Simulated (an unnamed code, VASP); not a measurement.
Li4BiPb in VASP and in the unnamed code

```
Li Bi Pb
1.0
     0.00000    3.71792    3.71792
     3.71792    0.00000    3.71792
     3.71792    3.71792    0.00000
Li Bi Pb
4 1 1
Direct
  0.62577 0.12269 0.62577
  0.62577 0.62577 0.12269
  0.62577 0.62577 0.62577
  0.12269 0.62577 0.62577
  0.25000 0.25000 0.25000
  0.00000 0.00000 0.00000
```

Alike in both runs: task relaxation of cell and atoms; functional PBE; k mesh 4 × 4 × 4; occupations gaussian, width 0.1 eV; no spin polarisation.

|  | VASP | unnamed code |
| --- | --- | --- |
| version | VASP 6.6.1 | unnamed code |
| potentials or method | VASP PAW PBE potentials, release 64 (Li_sv, Bi_d, Pb_d) | scalar-relativistic, plane waves, PAW |
| plane-wave cutoff (eV) | 600 | 420 |
| valence electrons in the cell | 41 | 41 |

VASP gave:

| Property | Result |
| --- | --- |
| gap on the k mesh at the Fermi level, each at its own relaxed structure (eV) | none |
| relaxed volume (Å³/atom) | 21.53 |
| relaxed length of the cell vector where the two differ most in proportion (Å) | 5.674 |

Task: What did the unnamed code give for the same quantities?

Result: gap on the k mesh at the Fermi level, each at its own relaxed structure (eV): none; relaxed volume (Å³/atom): 21.38; relaxed length of the cell vector where the two differ most in proportion (Å): 5.661.

A gap of «none» marks a metal or a gap that the smearing closes.

The k mesh is coarse, so the values compare programs but aren't converged. Spin-orbit coupling is off throughout. Noted on VASP's run: the cutoff is under 1.25 times that of the potentials, so the pressure is a little rough; the volume moved by over 15 %.

Run times:

- unnamed code: 14 s of wall time on 1 thread of an Arm Neoverse V1, started by `dft run input.yaml --threads 1 --pin off --max-ram 2560MiB --backend cpu --events-out ev --progress --plain --runs-dir out`.

Each time is that of a single run on a host shared with other jobs, which can slow it. The unnamed code's time covers its whole relaxation, of 5 steps. The unnamed code was a development build.
